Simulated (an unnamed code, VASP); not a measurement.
## One calculation of Si4IrPd, two programs

```
Si Pd Ir
1.0
    -4.03929    0.00196    0.00124
     0.00444    0.00033   -5.79875
     0.00385   -8.11109   -0.00095
Si Pd Ir
8 2 2
Direct
  0.99976 0.24511 0.75008
  0.99934 0.24529 0.25007
  0.50022 0.24638 0.00011
  0.50008 0.24633 0.49996
  0.00103 0.75500 0.74992
  0.00025 0.75487 0.24998
  0.49976 0.75343 0.99996
  0.49965 0.75375 0.49991
  0.50028 0.49994 0.75015
  0.49978 0.50007 0.25003
  0.00001 0.99983 0.99994
  0.99984 0.99999 0.49989
```

Change from the starting cell: cell x2, atoms moved at random (sigma 0.15 Å) and cell strained at random (1.5 %), then relaxed without symmetry.

Alike in both runs: functional PBE; k mesh 6 × 4 × 4; occupations gaussian, width 0.2 eV; no spin polarisation.

The unnamed code relaxed the structure, and its values are those at the end. VASP's run is a single point on that final structure, the one shown.

|  | VASP | unnamed code |
| --- | --- | --- |
| version | VASP 6.6.1 | unnamed code |
| potentials or method | VASP PAW PBE potentials, release 64 (Si, Pd, Ir) | scalar-relativistic, plane waves, PAW |
| plane-wave cutoff (eV) | 500 | 420 |
| valence electrons in the cell | 70 | 102 |

The unnamed code gave:

```
gap on the k mesh at the Fermi level (eV) : none
pressure (GPa)                            : 0.0
rms of the force components (eV/Å)        : 0.009
```

Problem. Which values does VASP return?

Solution. gap on the k mesh at the Fermi level (eV): none; pressure (GPa): 0.1; rms of the force components (eV/Å): 0.007.

A gap of «none» marks a metal or a gap that the smearing closes. With one functional, cell and mesh, what is left measures potentials, basis and numerics. VASP's potentials hold 70 valence electrons a cell and the unnamed code's 102, so a difference there can come from the potentials and not from the codes.

Spin-orbit coupling is off throughout.

Time and hardware:

- unnamed code: 216 s of wall time on 1 thread of an Intel Xeon 6975P-C (Granite Rapids), started by `dft run input.yaml --threads 1 --pin off --max-ram 2560MiB --backend cpu --events-out ev --progress --plain --runs-dir out`.

Each time is that of a single run on a shared host, so it is rough. The unnamed code's time covers its whole relaxation, of 6 steps. The unnamed code was a development build.
